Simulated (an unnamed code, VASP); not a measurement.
# Two plane-wave programs on BN

The input POSCAR:

```
BN
1.0
    0.0000000000      1.8048254535      1.8221517779
    1.8048254535      0.0000000000      1.8221517779
    1.8048254535      1.8048254535      0.0000000000
B N
1 1
Direct
    0.0000000000      0.0000000000      0.0000000000
    0.2500000000      0.2500000000      0.2500000000
```

INCAR.step1

```
SYSTEM = BN
ALGO     = Normal         ! electronic algorithm
EDIFF    = 1E-5           ! SCF threshold, eV
ENCUT    = 1460           ! plane-wave cutoff, eV
GGA      = PE             ! functional
GGA_COMPAT= .FALSE.      
ISMEAR   = 0              ! smearing method
LASPH    = .TRUE.         ! aspherical terms in the spheres
LCHARG   = .FALSE.        ! write CHGCAR
LREAL    = .FALSE.        ! projectors in reciprocal space
LWAVE    = .TRUE.         ! write WAVECAR
NBANDS   = 11             ! bands
NELM     = 120            ! most SCF steps
PREC     = Accurate       ! precision mode
SIGMA    = 0.01           ! smearing width, eV
```

Contents of INCAR.step2:

```
SYSTEM = BN
ALGO     = Normal         ! electronic algorithm
EDIFF    = 1E-6           ! SCF threshold, eV
ENCUT    = 1460           ! plane-wave cutoff, eV
GGA_COMPAT= .FALSE.      
ISIF     = 2              ! what is computed and relaxed
ISMEAR   = 0              ! smearing method
ISTART   = 1            
LASPH    = .TRUE.         ! aspherical terms in the spheres
LCHARG   = .TRUE.         ! write CHGCAR
LELF     = .TRUE.         ! ELF
LMIXTAU  = .TRUE.       
LREAL    = .FALSE.        ! projectors in reciprocal space
LVHAR    = .TRUE.       
LWAVE    = .FALSE.        ! write WAVECAR
METAGGA  = R2SCAN         ! meta-GGA
NBANDS   = 11             ! bands
NELM     = 120            ! most SCF steps
PREC     = Accurate       ! precision mode
SIGMA    = 0.01           ! smearing width, eV
```

KPOINTS

```
k-points
0
G
  12 12 12
  0 0 0
```

Input for the unnamed code:

```yaml
crystal:
  lattice:
    - [0.0, 1.8048254535, 1.8221517779]
    - [1.8048254535, 0.0, 1.8221517779]
    - [1.8048254535, 1.8048254535, 0.0]
  atoms:
    - { symbol: B, position: [0.0, 0.0, 0.0] }
    - { symbol: "N", position: [0.25, 0.25, 0.25] }
kpoints:
  mp_grid: { grid: [12, 12, 12] }
  band_path:
    path:
      - [0.0, 0.0, 0.0]
      - [-0.5, -0.5, 0.0]
      - [-0.375, -0.375, 0.25]
      - [-0.375, 0.0, 0.375]
      - [0.0, 0.0, 0.5]
      - [-0.5, -0.25, 0.25]
    npoints: 1
hamiltonian:
  xc: r2scan
scf:
  occupations: { method: fixed }
  n_extra_bands: 4
output:
  forces: true
  stress: true
  eigenvalues: true
```

Change from the starting cell: uniaxial_z strain +1.0%.

Alike in both runs: task single point; functional r2SCAN; k mesh 12 × 12 × 12; no spin polarisation.

|  | VASP | unnamed code |
| --- | --- | --- |
| version | VASP 6.6.1 | unnamed code |
| potentials or method | VASP PAW PBE potentials, release 64 (B_h, N_h) | plane waves, PAW |
| plane-wave cutoff (eV) | 1460 | 500 |
| occupations | gaussian, width 0.01 eV | fixed |
| valence electrons in the cell | 8 | 8 |

The unnamed code gave:

```
gap on the k mesh at the Fermi level (eV)                     : 4.90
pressure (GPa)                                                : -3.7
traceless stress, the component that is largest in VASP (GPa) : -4.14
```

**Question.** Estimate VASP's values.

**Answer.** gap on the k mesh at the Fermi level (eV): 4.90; pressure (GPa): -4.1; traceless stress, the component that is largest in VASP (GPa): -4.15.

VASP's potentials were made for PBE, not for r2SCAN.
